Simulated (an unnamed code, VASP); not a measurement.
FeSi: VASP beside the unnamed code

```
Si Fe
1.0
     2.72853    0.00000    0.00000
     0.00000    2.72853    0.00000
     0.00000    0.00000    2.72853
Si Fe
1 1
Direct
  0.50000 0.50000 0.50000
  0.00000 0.00000 0.00000
```

Alike in both runs: task relaxation of cell and atoms; functional r2SCAN; k mesh 16 × 16 × 16; occupations gaussian, width 0.1 eV; collinear spin.

|  | VASP | unnamed code |
| --- | --- | --- |
| version | VASP 6.6.1 | unnamed code |
| potentials or method | VASP PAW PBE potentials, release 64 (Si, Fe) | scalar-relativistic, plane waves, PAW |
| plane-wave cutoff (eV) | 660 | 500 |
| valence electrons in the cell | 12 | 20 |

|  | VASP | unnamed code | unnamed code less VASP |
| --- | --- | --- | --- |
| gap on the k mesh at the Fermi level, each at its own relaxed structure (eV) | none | none | - |
| net moment per atom (μB) | 0.00 | 0.00 | 0.000 |
| relaxed volume (Å³/atom) | 10.16 | 10.14 | -0.017 |
| relaxed length of the cell vector where the two differ most in proportion (Å) | 2.729 | 2.727 | -0.0015 |

VASP's potentials were made for PBE, not for r2SCAN. A gap of «none» marks a metal or a gap that the smearing closes. VASP's potentials hold 12 valence electrons a cell and the unnamed code's 20, so a difference there can come from the potentials and not from the codes. The unnamed code's warnings: seeded moment not kept.

Noted on VASP's run: the relaxation stopped at its first step, so nothing moved.
